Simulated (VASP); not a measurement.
# MgO in VASP: notebook

MgO is run at these levels: LDA; tasks: single point.

Everything below comes from runs of VASP 6.6.1. Logs are shortened: lines on timing, memory, paths and dates and some standing lists are left out, and cuts for length are marked.

## Step 1: The cell of the first run

The cell holds a slab with vacuum, 2 atoms: a = 3.250 Å, b = 3.250 Å, c = 28.000 Å, α = 90.00°, β = 90.00°, γ = 120.00°.

## Step 2: Single point, LDA

Contents of INCAR:

```
SYSTEM = MgO
PREC     = Accurate       ! precision mode
ENCUT    = 520            ! plane-wave cutoff, eV
EDIFF    = 1E-6           ! SCF threshold, eV
ISMEAR   = 0              ! smearing method
SIGMA    = 0.02           ! smearing width, eV
LREAL    = .False.        ! projectors in reciprocal space
LASPH    = .True.         ! aspherical terms in the spheres
NELM     = 120            ! most SCF steps
ALGO     = Normal         ! electronic algorithm
ISIF     = 2              ! what is computed and relaxed
LWAVE    = .False.        ! write WAVECAR
LCHARG   = .False.        ! write CHGCAR
LDIPOL   = .True.       
IDIPOL   = 3            
DIPOL    = 0.5 0.5 0.500
GGA      = CA             ! functional
NBANDS   = 11             ! bands
GGA_COMPAT= .False.      
NELMDL   = -8
```

Contents of KPOINTS:

```
regular mesh
0
Gamma
  9 9 1
  0 0 0
```

Contents of POSCAR:

```
MgO
1.0
    3.2500000000      0.0000000000      0.0000000000
   -1.6250000000      2.8145825623      0.0000000000
    0.0000000000      0.0000000000     28.0000000000
Mg O
1 1
Direct
    0.3333333333      0.6666666667      0.5051071429
    0.6666666667      0.3333333333      0.4948928571
```

Potentials or basis: VASP PAW LDA potentials, release 64 (Mg, O).

Started as:

```console
> cat potpaw_LDA.64/Mg/POTCAR potpaw_LDA.64/O/POTCAR > POTCAR
> mpirun -np 1 vasp_std > vasp.out
```

OUTCAR:

```text
SYSTEM = MgO
   PREC = Accurate
   ENCUT = 520
   EDIFF = 1E-6
   ISMEAR = 0
   LREAL = .False.
   LASPH = .True.
   NELM = 120
   ISIF = 2
   GGA = CA
   NELMDL = -8

 ion  position               nearest neighbor table
   1  0.333  0.667  0.505-   2 1.90   2 1.90   2 1.90
   2  0.667  0.333  0.495-   1 1.90   1 1.90   1 1.90

  LATTYP: Found a hexagonal cell.
 ALAT       =     3.2500000000
 C/A-ratio  =     8.6153846154

  Lattice vectors:

 A1 = (   3.2500000000,   0.0000000000,   0.0000000000)
 A2 = (  -1.6250000000,   2.8145825623,   0.0000000000)
 A3 = (   0.0000000000,   0.0000000000,  28.0000000000)

Analysis of symmetry for initial positions (statically):
=====================================================================
 Subroutine PRICEL returns:
 Original cell was already a primitive cell.

 Routine SETGRP: Setting up the symmetry group for a
 hexagonal supercell.

 Subroutine GETGRP returns: Found  6 space group operations
 (whereof  6 operations were pure point group operations)
 out of a pool of 24 trial point group operations.

The static configuration has the point symmetry C_3v.

Analysis of symmetry for dynamics (positions and initial velocities):
=====================================================================
 Subroutine PRICEL returns:
 Original cell was already a primitive cell.

 Routine SETGRP: Setting up the symmetry group for a
 hexagonal supercell.

 Subroutine GETGRP returns: Found  6 space group operations
 (whereof  6 operations were pure point group operations)
 out of a pool of 24 trial point group operations.

The dynamic configuration has the point symmetry C_3v.

 Subroutine INISYM returns: Found  6 space group operations
 (whereof  6 operations are pure point group operations),
 and found     1 'primitive' translations

----------------------------------------------------------------------------------------

                                     Primitive cell

  volume of cell :     256.1270

  direct lattice vectors                    reciprocal lattice vectors
     3.250000000  0.000000000  0.000000000     0.307692308  0.177646237  0.000000000
    -1.625000000  2.814582562  0.000000000     0.000000000  0.355292473  0.000000000
     0.000000000  0.000000000 28.000000000     0.000000000  0.000000000  0.035714286

  length of vectors
     3.250000000  3.250000000 28.000000000     0.355292473  0.355292473  0.035714286

  position of ions in fractional coordinates (direct lattice)
[... 79 lines left out ...]
   EMIN   =  10.00;   EMAX   =-10.00  energy-range for DOS
   EFERMI =   0.00;   METHOD = LEGACY
   ISMEAR =     0;   SIGMA  =   0.02  broadening in eV -4-tet -1-fermi 0-gaus
   EFERMI_NEDOS =   21; number of points for ismear=-14 and -15
   IALGO  =     38    algorithm
   IMIX   =      4    mixing-type and parameters
     AMIX     =   0.40;   BMIX     =  1.00
     AMIX_MAG =   1.60;   BMIX_MAG =  1.00
  volume/ion in A,a.u.               =     128.06       864.22
  Fermi-wavevector in a.u.,A,eV,Ry     =   0.515568  0.974283  3.616576  0.265811
  Thomas-Fermi vector in A             =   1.531077
   LORBIT       =      0    0 simple, 1 ext, 2 COOP (PROOUT), +10 PAW based schemes
   GGA     = CA    functional components
   LHFCALC =     F    Hartree Fock is set to
   AEXX    =    0.0000 exact exchange contribution
   IVDW    =     0    specifies the selected vdW correction
   LEPSILON=     F    determine dielectric tensor
   LRPA    =     F    only Hartree local field effects (RPA)
 non-spin polarized calculation
 Gauss-broadening in eV      SIGMA  =   0.02
  energy-cutoff  :      520.00
  volume of cell :      256.13
 maximum number of plane-waves:      6984
   NGX = 13   NGY = 13   NGZ =105

 number of electron       8.0000005 magnetization

 dipolmoment           0.000000      0.000000     -0.136860 electrons x Angstroem

 Free energy of the ion-electron system (eV)
  ---------------------------------------------------
  ext. energy  EPLUGINS =         0.00000000
  ---------------------------------------------------
  free energy    TOTEN  =       -11.83489382 eV

  energy without entropy =      -11.83489382  energy(sigma->0) =      -11.83489382

 E-fermi :  -5.3091     XC(G=0):  -1.4430

 val. band max:       -5.4159405781   @ k =   0.3333   0.3333   0.0000
 cond. band min:      -2.6670673019   @ k =   0.0000   0.0000   0.0000
 fundamental gap:      2.7488732762
 Fermi energy:        -5.3091430585

 k-point     1 :       0.0000    0.0000    0.0000
  band No.  band energies     occupation
      1     -20.4517      2.00000
      2      -6.5508      2.00000
      3      -5.6158      2.00000
      4      -5.6158      2.00000
      5      -2.6671      0.00000
      6      -0.6610      0.00000
      7      -0.1955      0.00000
      8       0.5737      0.00000
      9       1.3052      0.00000
     10       2.0981      0.00000
     11       2.1851      0.00000
[... 141 lines left out ...]
 k-point    12 :       0.3333    0.3333    0.0000
  band No.  band energies     occupation
      1     -19.9291      2.00000
      2      -7.0916      2.00000
      3      -6.9506      2.00000
      4      -5.4159      2.00000
      5       2.0237      0.00000
      6       2.3748      0.00000
      7       3.9478      0.00000
      8       5.1410      0.00000
      9       5.3599      0.00000
     10       5.7173      0.00000
     11       5.7503      0.00000

------------------------ aborting loop because EDIFF is reached ----------------------------------------

 vacuum level on the upper side and lower side of the slab       (xc-potential included)        -1.340         1.319

  FORCE on cell =-STRESS in cart. coord.  units (eV):
  Direction    XX          YY          ZZ          XY          YZ          ZX
  --------------------------------------------------------------------------------------
  -------------------------------------------------------------------------------------
  Total       -0.5033212     -0.5033212     -0.4385166      0.0000000      0.0000000      0.0000000
  in kB       -3.1484764     -3.1484764     -2.7430972      0.0000000      0.0000000      0.0000000
  external PRESSURE =      -3.0133500 kB  Pullay stress =       0.0000000 kB

 VOLUME and BASIS-vectors are now :
 -----------------------------------------------------------------------------
  energy-cutoff  :      520.00
  volume of cell :      256.13
      direct lattice vectors                 reciprocal lattice vectors
     3.250000000  0.000000000  0.000000000     0.307692308  0.177646237  0.000000000
    -1.625000000  2.814582562  0.000000000     0.000000000  0.355292473  0.000000000
     0.000000000  0.000000000 28.000000000     0.000000000  0.000000000  0.035714286

 POSITION                                       TOTAL-FORCE (eV/Angst)
 -----------------------------------------------------------------------------------
     -0.00000      1.87639     14.14300        -0.000000      0.000000     -1.485390
      1.62500      0.93819     13.85700         0.000000     -0.000000      1.485390
 -----------------------------------------------------------------------------------
    total drift:                               -0.000000      0.000000     -0.000283

  FREE ENERGIE OF THE ION-ELECTRON SYSTEM (eV)
  ---------------------------------------------------
  free  energy   TOTEN  =       -11.8348938213 eV

  energy  without entropy=      -11.8348938213  energy(sigma->0) =      -11.83489382

 vacuum level on the upper side and lower side of the slab        -0.765         1.964
```

OSZICAR:

```text
N       E                     dE             d eps       ncg     rms          rms(c)
DAV:   1     0.638700318116E+02    0.63870E+02   -0.25275E+03   288   0.456E+02
DAV:   2    -0.499449472077E+01   -0.68865E+02   -0.60871E+02   409   0.981E+01
DAV:   3    -0.151023242418E+02   -0.10108E+02   -0.10092E+02   330   0.534E+01
[... 17 lines left out ...]
DAV:  21    -0.118348826255E+02   -0.20379E-04   -0.33243E-06   309   0.597E-03    0.464E-04
DAV:  22    -0.118348884800E+02   -0.58544E-05   -0.20257E-07   319   0.179E-03    0.554E-04
DAV:  23    -0.118348921633E+02   -0.36834E-05   -0.72091E-08   309   0.126E-03    0.236E-04
DAV:  24    -0.118348932237E+02   -0.10604E-05   -0.16796E-08   320   0.595E-04    0.138E-04
DAV:  25    -0.118348938213E+02   -0.59759E-06   -0.14767E-08   306   0.402E-04
   1 F= -.11834894E+02 E0= -.11834894E+02  d E =-.115188E-15
```

Run time: 35 s. Hardware: 1 thread of Intel Xeon Platinum 8559C (Emerald Rapids), shared host; peak memory 0.27 GiB.

What came out:

* Free energy: -11.8349 eV
* Largest force: 1.485 eV/Å
* Band gap on the k mesh: 2.75 eV, indirect (least direct gap 2.95 eV)

Forces in eV/Å, atoms in the order of the input:
```
Mg   0.000  0.000 -1.485
O    0.000  0.000  1.485
```

## Step 3: Single point, LDA

Contents of INCAR:

```
SYSTEM = MgO
PREC = Accurate
ENCUT = 520
EDIFF = 1E-6
ISMEAR = 0
SIGMA = 0.02
LREAL = .FALSE.
LASPH = .TRUE.
NELM = 120
ALGO = Normal
ISIF = 2
LWAVE = .FALSE.
LCHARG = .FALSE.
LDIPOL = .TRUE.
IDIPOL = 3
DIPOL = 0.5 0.5 0.500
GGA = CA
NBANDS = 11
GGA_COMPAT = .FALSE.
NELMDL = -8
```

Contents of KPOINTS:

```
regular mesh
0
G
  9 9 1
  0 0 0
```

Contents of POSCAR:

```
MgO
1.0
    3.2500000000      0.0000000000      0.0000000000
   -1.6250000000      2.8145825623      0.0000000000
    0.0000000000      0.0000000000     28.0000000000
Mg O
1 1
Direct
    0.3333333333      0.6666666667      0.5101964286
    0.6666666667      0.3333333333      0.4898035714
```

Potentials or basis: VASP PAW LDA potentials, release 64 (Mg, O).

Started as:

```console
> cat potpaw_LDA.64/Mg/POTCAR potpaw_LDA.64/O/POTCAR > POTCAR
> mpirun -np 1 vasp_std > vasp.out
```

It took 42 s on 1 thread of Intel Xeon Platinum 8559C (Emerald Rapids), shared host; peak memory 0.26 GiB.

Results (log left out):

| Quantity | Value |
| --- | --- |
| Free energy | -11.2007 eV |
| Largest force | 2.961 eV/Å |
| Band gap on the k mesh | 1.65 eV, direct |

Forces in eV/Å, atoms in the order of the input:
```
Mg   0.000  0.000 -2.961
O    0.000  0.000  2.961
```

Levels at points of the mesh, in eV from the valence-band top:
| k point | band 1 | band 2 | band 3 | band 4 | band 5 | band 6 | band 7 | band 8 | band 9 |
| --- | --- | --- | --- | --- | --- | --- | --- | --- | --- |
| (0.00, 0.00, 0.00) | -15.01 | -1.57 | 0.00 | 0.00 | 1.65 | 3.82 | 4.33 | 5.34 | 6.48 |

(Part 1 of 2 ends here.)
